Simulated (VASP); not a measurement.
# Ti4N3 in VASP: single point with PBE

Aim: the single point of Ti4N3 with PBE.

All numbers are computed with VASP 6.6.1; they aren't measurements. Logs are shortened: lines on timing, memory, paths and dates and some standing lists are left out, and cuts for length are marked.

**1. The cell of the first run**

The cell holds a slab with vacuum, 7 atoms: a = 3.003 Å, b = 3.003 Å, c = 28.684 Å, α = 90.00°, β = 90.00°, γ = 120.00°.

**2. Single point, PBE**

INCAR reads:

```
SYSTEM = Ti4N3
ALGO = Normal ; DIPOL = 0.5 0.5 0.334
EDIFF = 1E-6 ; ENCUT = 520
GGA = PE ; GGA_COMPAT = .False.
IDIPOL = 3 ; ISIF = 2
ISMEAR = 1 ; LASPH = .True.
LCHARG = .False. ; LDIPOL = .True.
LREAL = .False. ; LWAVE = .False.
NBANDS = 40 ; NELM = 120
NELMDL = -8 ; PREC = Accurate
SIGMA = 0.1
```

KPOINTS reads:

```
k-points
0
Gamma
  15 15 1
  0 0 0
```

POSCAR reads:

```
Ti4N3
1.0
    3.0028735734      0.0000000291      0.0000000000
   -1.5014368119      2.6005647843      0.0000000000
    0.0000000000      0.0000000000     28.6837450675
Ti N
4 3
Direct
    0.0000000000      0.0000000000      0.2091777063
    0.6666666667      0.3333333333      0.2904241775
    0.3333333333      0.6666666667      0.3779480440
    0.0000000000      0.0000000000      0.4593841156
    0.3333333333      0.6666666667      0.2477694014
    0.0000000000      0.0000000000      0.3342621315
    0.6666666667      0.3333333333      0.4204592437
```

Potentials or basis: VASP PAW PBE potentials, release 64 (Ti_sv, N).

Started as:

```console
$ cat potpaw_PBE.64/Ti_sv/POTCAR potpaw_PBE.64/N/POTCAR > POTCAR
$ mpirun -np 1 vasp_std > vasp.out
```

OUTCAR:

```text
SYSTEM = Ti4N3
   EDIFF = 1E-6
   ENCUT = 520
   GGA = PE
   ISIF = 2
   ISMEAR = 1
   LASPH = .True.
   LREAL = .False.
   NELM = 120
   NELMDL = -8
   PREC = Accurate

 ion  position               nearest neighbor table
   1  0.000  0.000  0.209-   5 2.06   5 2.06   5 2.06   2 2.90   2 2.90   2 2.90
   2  0.667  0.333  0.290-   5 2.12   5 2.12   5 2.12   6 2.14   6 2.14   6 2.14   1 2.90   1 2.90
                             1 2.90
   3  0.333  0.667  0.378-   7 2.12   7 2.12   7 2.12   6 2.14   6 2.14   6 2.14   4 2.91   4 2.91
                             4 2.91
   4  0.000  0.000  0.459-   7 2.06   7 2.06   7 2.06   3 2.91   3 2.91   3 2.91
   5  0.333  0.667  0.248-   1 2.06   1 2.06   1 2.06   2 2.12   2 2.12   2 2.12
   6  0.000  0.000  0.334-   3 2.14   3 2.14   3 2.14   2 2.14   2 2.14   2 2.14
   7  0.667  0.333  0.420-   4 2.06   4 2.06   4 2.06   3 2.12   3 2.12   3 2.12

  LATTYP: Found a hexagonal cell.
 ALAT       =     3.0028735734
 C/A-ratio  =     9.5520988035

  Lattice vectors:

 A1 = (   3.0028735734,   0.0000000291,   0.0000000000)
 A2 = (  -1.5014368119,   2.6005647843,   0.0000000000)
 A3 = (   0.0000000000,   0.0000000000,  28.6837450675)

Analysis of symmetry for initial positions (statically):
=====================================================================
 Subroutine PRICEL returns:
 Original cell was already a primitive cell.

 Routine SETGRP: Setting up the symmetry group for a
 hexagonal supercell.

 Subroutine GETGRP returns: Found  6 space group operations
 (whereof  6 operations were pure point group operations)
 out of a pool of 24 trial point group operations.

The static configuration has the point symmetry C_3v.

Analysis of symmetry for dynamics (positions and initial velocities):
=====================================================================
 Subroutine PRICEL returns:
 Original cell was already a primitive cell.

 Routine SETGRP: Setting up the symmetry group for a
 hexagonal supercell.

 Subroutine GETGRP returns: Found  6 space group operations
 (whereof  6 operations were pure point group operations)
 out of a pool of 24 trial point group operations.

The dynamic configuration has the point symmetry C_3v.

 Subroutine INISYM returns: Found  6 space group operations
 (whereof  6 operations are pure point group operations),
 and found     1 'primitive' translations

----------------------------------------------------------------------------------------

                                     Primitive cell

  volume of cell :     223.9962

  direct lattice vectors                    reciprocal lattice vectors
     3.002873573  0.000000029  0.000000000     0.333014351  0.192265930  0.000000000
    -1.501436812  2.600564784  0.000000000    -0.000000004  0.384531853  0.000000000
     0.000000000  0.000000000 28.683745067     0.000000000  0.000000000  0.034862951

  length of vectors
     3.002873573  3.002873573 28.683745067     0.384531853  0.384531853  0.034862951

  position of ions in fractional coordinates (direct lattice)
     0.000000000  0.000000000  0.209177706
     0.666666667  0.333333333  0.290424178
     0.333333333  0.666666667  0.377948044
     0.000000000  0.000000000  0.459384116
     0.333333333  0.666666667  0.247769401
     0.000000000  0.000000000  0.334262131
     0.666666667  0.333333333  0.420459244

  ion indices of the primitive-cell ions
   primitive index   ion index
                 1           1
                 2           2
                 3           3
                 4           4
                 5           5
                 6           6
                 7           7

----------------------------------------------------------------------------------------

 KPOINTS: k-points

Automatic generation of k-mesh.
 Grid dimensions read from file:
 generate k-points for:   15   15    1

 Generating k-lattice:

  Cartesian coordinates                     Fractional coordinates (reciprocal lattice)
     0.022200957  0.012817729  0.000000000     0.066666667 -0.000000000  0.000000000
    -0.000000000  0.025635457  0.000000000     0.000000000  0.066666667  0.000000000
     0.000000000  0.000000000  0.034862951     0.000000000  0.000000000  1.000000000

  Length of vectors
     0.025635457  0.025635457  0.034862951

  Shift w.r.t. Gamma in fractional coordinates (k-lattice)
     0.000000000  0.000000000  0.000000000

 Subroutine IBZKPT returns following result:
 ===========================================

 Found     27 irreducible k-points:

 Following reciprocal coordinates:
            Coordinates               Weight
  0.000000  0.000000  0.000000      1.000000
  0.066667  0.000000  0.000000      6.000000
  0.133333  0.000000  0.000000      6.000000
  0.200000  0.000000  0.000000      6.000000
  0.266667  0.000000  0.000000      6.000000
  0.333333  0.000000  0.000000      6.000000
[... 16 lines left out ...]
  0.333333  0.200000  0.000000     12.000000
  0.400000  0.200000  0.000000      6.000000
 [... further k-points ...]
   k-points           NKPTS =     27   k-points in BZ     NKDIM =     27   number of bands    NBANDS=     40
   number of dos      NEDOS =    301   number of ions     NIONS =      7
   total plane-waves  NPLWV = 124416
   dimension x,y,z NGX =    24 NGY =   24 NGZ =  216
   dimension x,y,z NGXF=    48 NGYF=   48 NGZF=  432
   ions per type =               4   3
   NGX,Y,Z   is equivalent  to a cutoff of  13.29, 13.29, 12.52 a.u.
   NGXF,Y,Z  is equivalent  to a cutoff of  26.57, 26.57, 25.04 a.u.
 SYSTEM =  Ti4N3
   PREC   = accura    normal or accurate (medium, high low for compatibility)
   ISTART =      0    job   : 0-new  1-cont  2-samecut
   ICHARG =      2    charge: 1-file 2-atom 10-const
   ISPIN  =      1    spin polarized calculation?
   LNONCOLLINEAR =      F non collinear calculations
   LSORBIT =      F    spin-orbit coupling
   LASPH  =      T    aspherical Exc in radial PAW
   ENCUT  =  520.0 eV  38.22 Ry    6.18 a.u.   5.58  5.58 53.33*2*pi/ulx,y,z
   NELM   =    120;   NELMIN=  2; NELMDL= -8     # of ELM steps
   EDIFF  = 0.1E-05   stopping-criterion for ELM
   LREAL  =      F    real-space projection
   EDIFFG = 0.1E-04   stopping-criterion for IOM
   NSW    =      0    number of steps for IOM
   IBRION =     -1    ionic relax: 0-MD 1-quasi-New 2-CG
   NFREE  =      0    steps in history (QN), initial steepest desc. (CG)
   ISIF   =      2    stress and relaxation
   ISYM   =      2    0-nonsym 1-usesym 2-fastsym
   POTIM  = 0.5000    time-step for ionic-motion
   TEBEG  =    0.0;   TEEND  =   0.0 temperature during run
   PSTRESS=    0.0 pullay stress
   NELECT =      63.0000    total number of electrons
   NUPDOWN=      -1.0000    fix difference up-down
   EMIN   =  10.00;   EMAX   =-10.00  energy-range for DOS
   EFERMI =   0.00;   METHOD = LEGACY
   ISMEAR =     1;   SIGMA  =   0.10  broadening in eV -4-tet -1-fermi 0-gaus
   EFERMI_NEDOS =   21; number of points for ismear=-14 and -15
   IALGO  =     38    algorithm
   IMIX   =      4    mixing-type and parameters
     AMIX     =   0.40;   BMIX     =  1.00
     AMIX_MAG =   1.60;   BMIX_MAG =  1.00
  volume/ion in A,a.u.               =      32.00       215.94
  Fermi-wavevector in a.u.,A,eV,Ry     =   1.072609  2.026937 15.653371  1.150490
  Thomas-Fermi vector in A             =   2.208384
   LORBIT       =      0    0 simple, 1 ext, 2 COOP (PROOUT), +10 PAW based schemes
   GGA     = PE    functional components
   LHFCALC =     F    Hartree Fock is set to
   AEXX    =    0.0000 exact exchange contribution
   IVDW    =     0    specifies the selected vdW correction
   LEPSILON=     F    determine dielectric tensor
   LRPA    =     F    only Hartree local field effects (RPA)
 non-spin polarized calculation
 Methfessel and Paxton  Order N= 1 SIGMA  =   0.10
  energy-cutoff  :      520.00
  volume of cell :      224.00
 maximum number of plane-waves:      6119
 NGX is ok and might be reduce to    24
   NGX = 11   NGY = 11   NGZ =107

 dipolmoment           0.000000      0.000000      0.000002 electrons x Angstroem

 number of electron      63.0000030 magnetization

 dipolmoment           0.000000      0.000000     -0.000039 electrons x Angstroem

 Free energy of the ion-electron system (eV)
  ---------------------------------------------------
  ext. energy  EPLUGINS =         0.00000000
  ---------------------------------------------------
  free energy    TOTEN  =       -65.12007630 eV

  energy without entropy =      -65.11967867  energy(sigma->0) =      -65.11994376

 E-fermi :   0.5220     XC(G=0):  -4.9666

 val. band max:        0.5171276368   @ k =   0.4000   0.0000   0.0000
 cond. band min:       0.5412161729   @ k =   0.3333   0.2000   0.0000
 fundamental gap:      0.0240885361
 Fermi energy:         0.5220486190

 k-point     1 :       0.0000    0.0000    0.0000
  band No.  band energies     occupation
      1     -57.1050      2.00000
      2     -57.0653      2.00000
      3     -56.6355      2.00000
      4     -56.6308      2.00000
      5     -33.6476      2.00000
      6     -33.4207      2.00000
[... 32 lines left out ...]
     39       2.1612     -0.00000
     40       2.1612     -0.00000

 k-point     2 :       0.0667    0.0000    0.0000
  band No.  band energies     occupation
      1     -57.1018      2.00000
      2     -57.0629      2.00000
      3     -56.6330      2.00000
      4     -56.6283      2.00000
      5     -33.6391      2.00000
      6     -33.4192      2.00000
[... 32 lines left out ...]
     39       2.1604     -0.00000
     40       2.1651     -0.00000

 k-point     3 :       0.1333    0.0000    0.0000
  band No.  band energies     occupation
      1     -57.0927      2.00000
      2     -57.0560      2.00000
      3     -56.6260      2.00000
      4     -56.6213      2.00000
      5     -33.6148      2.00000
      6     -33.4182      2.00000
[... 32 lines left out ...]
     39       2.1407     -0.00000
     40       2.1906     -0.00000

 k-point     4 :       0.2000    0.0000    0.0000
  band No.  band energies     occupation
      1     -57.0793      2.00000
      2     -57.0460      2.00000
      3     -56.6156      2.00000
      4     -56.6108      2.00000
      5     -33.5784      2.00000
      6     -33.4328      2.00000
[... 32 lines left out ...]
     39       2.1346     -0.00000
     40       2.3829     -0.00000
[... 772 lines left out ...]
     39       2.7270      0.00000
     40       2.9865      0.00000

 k-point    23 :       0.3333    0.2000    0.0000
  band No.  band energies     occupation
      1     -57.0234      2.00000
      2     -57.0105      2.00000
      3     -56.5750      2.00000
      4     -56.5702      2.00000
      5     -33.6082      2.00000
      6     -33.5605      2.00000
[... 32 lines left out ...]
     39       2.7424      0.00000
     40       2.9912      0.00000

 k-point    24 :       0.4000    0.2000    0.0000
  band No.  band energies     occupation
      1     -57.0201      2.00000
      2     -57.0092      2.00000
      3     -56.5729      2.00000
      4     -56.5681      2.00000
      5     -33.6200      2.00000
      6     -33.5632      2.00000
[... 32 lines left out ...]
     39       2.7164      0.00000
     40       2.9885      0.00000

 [... further k-points ...]

------------------------ aborting loop because EDIFF is reached ----------------------------------------

 vacuum level on the upper side and lower side of the slab       (xc-potential included)        -0.110        -0.093

  FORCE on cell =-STRESS in cart. coord.  units (eV):
  Direction    XX          YY          ZZ          XY          YZ          ZX
  --------------------------------------------------------------------------------------
  -------------------------------------------------------------------------------------
  Total       -1.1263150     -1.1263150      0.1125411     -0.0000000     -0.0000000      0.0000000
  in kB       -8.0561931     -8.0561931      0.8049727     -0.0000000     -0.0000000      0.0000000
  external PRESSURE =      -5.1024711 kB  Pullay stress =       0.0000000 kB

 VOLUME and BASIS-vectors are now :
 -----------------------------------------------------------------------------
  energy-cutoff  :      520.00
  volume of cell :      224.00
      direct lattice vectors                 reciprocal lattice vectors
     3.002873573  0.000000029  0.000000000     0.333014351  0.192265930  0.000000000
    -1.501436812  2.600564784  0.000000000    -0.000000004  0.384531853  0.000000000
     0.000000000  0.000000000 28.683745067     0.000000000  0.000000000  0.034862951

 POSITION                                       TOTAL-FORCE (eV/Angst)
 -----------------------------------------------------------------------------------
      0.00000      0.00000      6.00000         0.000000     -0.000000     -0.060234
      1.50144      0.86685      8.33045         0.000000     -0.000000     -0.013849
     -0.00000      1.73371     10.84097        -0.000000      0.000000      0.050296
      0.00000      0.00000     13.17686        -0.000000     -0.000000     -0.028007
     -0.00000      1.73371      7.10695        -0.000000      0.000000      0.049096
      0.00000      0.00000      9.58789        -0.000000     -0.000000     -0.037166
      1.50144      0.86685     12.06035        -0.000000      0.000000      0.039864
 -----------------------------------------------------------------------------------
    total drift:                               -0.000000     -0.000000      0.001458

  FREE ENERGIE OF THE ION-ELECTRON SYSTEM (eV)
  ---------------------------------------------------
  free  energy   TOTEN  =       -65.1200763031 eV

  energy  without entropy=      -65.1196786703  energy(sigma->0) =      -65.11994376

 vacuum level on the upper side and lower side of the slab         5.050         5.060
```

Run time: 8.2 min. Hardware: 1 thread of Intel Xeon 8481C, shared host; peak memory 0.45 GiB.

What came out:

```yaml
Free_energy: -65.1201 eV
Largest_force: 0.060 eV/Å
Band_gap_on_the_k_mesh: zero (an odd number of electrons rules out a gap without spin polarisation)
```

Forces on the atoms (eV/Å):
```
Ti   0.000  0.000 -0.060
Ti   0.000  0.000 -0.014
Ti   0.000  0.000  0.050
Ti   0.000  0.000 -0.028
N    0.000  0.000  0.049
N    0.000  0.000 -0.037
N    0.000  0.000  0.040
```

Caveat: an odd number of electrons without spin polarisation forces a metal; a magnetic or distorted state may lie lower.

The gap in the log of VASP goes by the Fermi energy; the results here count the filled bands.